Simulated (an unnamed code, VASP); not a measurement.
**Two plane-wave programs on TiO2**

The input INCAR:

```
  ALGO = Normal
  EDIFF = 1E-6
  ENCUT = 600
  GGA = PS
  GGA_COMPAT = F
  ISIF = 2
  ISMEAR = 0
  LASPH = T
  LCHARG = F
  LREAL = F
  LWAVE = F
  NBANDS = 33
  NELM = 120
  PREC = Accurate
  SIGMA = 0.02
```

File KPOINTS:

```
k-points
0
Gamma
  10 10 10
```

POSCAR

```
TiO2
1.0
   -1.8848521714      1.8848521714      4.7779036225
    1.8848521714     -1.8848521714      4.7779036225
    1.8848521714      1.8848521714     -4.7779036225
Ti O
2 4
Direct
    0.0000000000      0.0000000000      0.0000000000
    0.7500000000      0.2500000000      0.5000000000
    0.2074651565      0.2074651565      0.0000000000
    0.9574651565      0.4574651565      0.5000000000
    0.5425348435      0.0425348435      0.5000000000
    0.7925348435      0.7925348435      0.0000000000
```

Input for the unnamed code:

```yaml
crystal:
  lattice:
    - [-1.8848521714, 1.8848521714, 4.7779036225]
    - [1.8848521714, -1.8848521714, 4.7779036225]
    - [1.8848521714, 1.8848521714, -4.7779036225]
  atoms:
    - { symbol: Ti, position: [0.0, 0.0, 0.0] }
    - { symbol: Ti, position: [0.75, 0.25, 0.5] }
    - { symbol: O, position: [0.2074651565, 0.2074651565, 0.0] }
    - { symbol: O, position: [0.9574651565, 0.4574651565, 0.5] }
    - { symbol: O, position: [0.5425348435, 0.0425348435, 0.5] }
    - { symbol: O, position: [0.7925348435, 0.7925348435, 0.0] }
basis:
  ecutwfc: 420
kpoints:
  mp_grid: { grid: [10, 10, 10] }
  band_path:
    path:
      - [[0.0, 0.0, 0.0], [0.0, 0.0, 0.5], [0.25, 0.25, 0.25], [0.0, 0.5, 0.0], [0.0, 0.0, 0.0], [0.5, 0.5, -0.5], [0.28890629, 0.71109371, -0.28890629]]
      - [[-0.28890629, 0.28890629, 0.28890629], [0.0, 0.0, 0.0]]
      - [[0.0, 0.0, 0.5], [-0.07781258, 0.07781258, 0.5]]
      - [[0.5, 0.5, -0.07781258], [0.5, 0.5, -0.5]]
    npoints: 10
hamiltonian:
  xc: pbesol
  pseudopotentials: { kind: paw, paw: { folder: soft_1 } }
scf:
  occupations: { method: gaussian, width: 0.02 }
  n_extra_bands: 9
output:
  forces: true
  stress: true
  eigenvalues: true
```

Alike in both runs: task single point; functional PBEsol; k mesh 10 × 10 × 10; occupations gaussian, width 0.02 eV; no spin polarisation.

|  | VASP | unnamed code |
| --- | --- | --- |
| version | VASP 6.6.1 | unnamed code |
| potentials or method | VASP PAW PBE potentials, release 64 (Ti_sv, O) | scalar-relativistic, plane waves, PAW |
| plane-wave cutoff (eV) | 600 | 420 |
| valence electrons in the cell | 48 | 48 |

|  | VASP | unnamed code | unnamed code less VASP |
| --- | --- | --- | --- |
| gap on the k mesh at the Fermi level (eV) | 2.10 | 2.13 | +0.027 |
| least direct gap on the mesh (eV) | 2.42 | 2.44 | +0.021 |
| pressure (GPa) | 0.5 | 0.0 | -0.46 |
| traceless stress, the component that is largest in VASP (GPa) | 0.06 | 0.00 | -0.058 |
| rms of the force components (eV/Å) | 0.009 | 0.000 | -0.0094 |

VASP's potentials were made for PBE, not for PBEsol, and the unnamed code warns of the same on its side. Atom by atom the forces differ by 0.009 eV/Å (rms over components).

How long it took:

|  | unnamed code | VASP |
| --- | --- | --- |
| wall time | 2.8 s | not given |
| run on | 4 threads | 1 core |
| processor | Intel Xeon Platinum 8488C (Sapphire Rapids) | virtual AMD Turin |
| launch command | `dft run input.yaml --threads 4 --pin off --max-ram 12288MiB --backend cpu --events-out ev --progress --plain --runs-dir out` | `mpirun -np 1 vasp_std > vasp.out` |

Each run was timed once on a shared host, so it is rough. A time includes anything else that the run computed. The unnamed code was a development build. These times show the scale of the cost.
